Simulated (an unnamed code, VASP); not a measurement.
**Eu: VASP beside the unnamed code**

File INCAR:

```
ALGO     = Normal         # electronic algorithm
EDIFF    = 1E-7           # SCF threshold, eV
EDIFFG   = -0.01          # ionic threshold
ENCUT    = 600            # plane-wave cutoff, eV
GGA      = CA             # functional
IBRION   = 2              # ionic algorithm
ISIF     = 3              # what is computed and relaxed
ISMEAR   = -1             # smearing method
ISPIN    = 2              # spin polarisation
LASPH    = True           # aspherical terms in the spheres
LCHARG   = False          # write CHGCAR
LMAXMIX  = 6              # l up to which the mixer works
LORBIT   = 11             # projections on sites
LREAL    = False          # projectors in reciprocal space
LWAVE    = False          # write WAVECAR
MAGMOM   = 7              # initial moments
NELM     = 150            # most SCF steps
NSW      = 80             # ionic steps
PREC     = Accurate       # precision mode
SIGMA    = 0.05           # smearing width, eV
```

KPOINTS

```
k-points
0
Gamma
  10 10 10
```

File POSCAR:

```
Eu
1.0
   -2.2755000000      2.2755000000      2.2755000000
    2.2755000000     -2.2755000000      2.2755000000
    2.2755000000      2.2755000000     -2.2755000000
Eu
1
Direct
    0.0000000000      0.0000000000      0.0000000000
```

Input for the unnamed code:

```yaml
crystal:
  lattice:
    - [-2.2755, 2.2755, 2.2755]
    - [2.2755, -2.2755, 2.2755]
    - [2.2755, 2.2755, -2.2755]
  atoms:
    - { symbol: Eu, position: [0.0, 0.0, 0.0], spin: 7.0 }
hamiltonian:
  xc: lda
  pseudopotentials:
    kind: paw
    paw:
      Eu: "pseudopotentials/Eu.paw"
basis:
  ecutwfc: 420
  fft_grid_basis: typed
kpoints:
  mp_grid: { grid: [10, 10, 10], shift: [0, 0, 0] }
magnetization:
  spin_polarized: true
scf:
  occupations: { method: fermi_dirac, width: 0.05 }
relax:
  max_steps: 60
  f_tol: 0.01
  cell: {}
```

Alike in both runs: task relaxation of cell and atoms; functional LDA; k mesh 10 × 10 × 10; occupations fermi-dirac, width 0.05 eV; collinear spin.

|  | VASP | unnamed code |
| --- | --- | --- |
| version | VASP 6.6.1 | unnamed code |
| potentials or method | VASP PAW PBE potentials, release 64 (Eu), cutoff 600 eV | plane waves (420 eV) with PAW, scalar-relativistic |
| valence electrons in the cell | 17 | 17 |

The unnamed code gave:

```
net moment per atom (μB)                                      : 7.19
size of the moment on the site where the two differ most (μB) : 6.94
relaxed volume (Å³/atom)                                      : 34.68
relaxed cell length with the largest relative difference (Å)  : 3.558
```

What did VASP give for the same quantities?

net moment per atom (μB): 7.14; size of the moment on the site where the two differ most (μB): 6.64; relaxed volume (Å³/atom): 34.22; relaxed cell length with the largest relative difference (Å): 3.543.

VASP's potentials were made for PBE, not for LDA, and the unnamed code warns of the same on its side. LDA's correlation is that of Perdew and Zunger in VASP and of Perdew and Wang (1992) in the unnamed code. Site moments also hang on the region over which each program counts them.

Spin-orbit coupling is off throughout. Noted on VASP's run: the volume moved by over 15 %.
